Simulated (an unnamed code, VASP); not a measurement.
Re in VASP and in the unnamed code

```
Re
1.0
     0.00000    2.56727    2.56727
     2.56727    0.00000    2.56727
     2.56727    2.56727    0.00000
Re
2
Direct
  0.50000 0.50000 0.50000
  0.75000 0.75000 0.75000
```

Alike in both runs: task relaxation of cell and atoms; functional PBEsol; k mesh 6 × 6 × 6; occupations gaussian, width 0.1 eV; no spin polarisation.

```csv
,VASP,unnamed code
version,VASP 6.6.1,unnamed code
potentials or method,"VASP PAW PBE potentials, release 64 (Re), cutoff 600 eV","scalar-relativistic, plane waves, PAW"
valence electrons in the cell,14,30
```

VASP gave:

```
gap on the k mesh at the Fermi level, each at its own relaxed structure (eV) : none
relaxed volume (Å³/atom)                                                     : 21.67
relaxed cell length with the largest relative difference (Å)                 : 3.943
```

Task: What did the unnamed code give for the same quantities?

Result: gap on the k mesh at the Fermi level, each at its own relaxed structure (eV): none; relaxed volume (Å³/atom): 21.89; relaxed cell length with the largest relative difference (Å): 3.956.

VASP's potentials were made for PBE, not for PBEsol. A gap of «none» marks a metal or a gap that the smearing closes. VASP's potentials hold 14 valence electrons a cell and the unnamed code's 30, so a difference there can come from the potentials and not from the codes.

Neither program's run includes spin-orbit coupling. Noted on VASP's run: the volume moved by over 15 %.
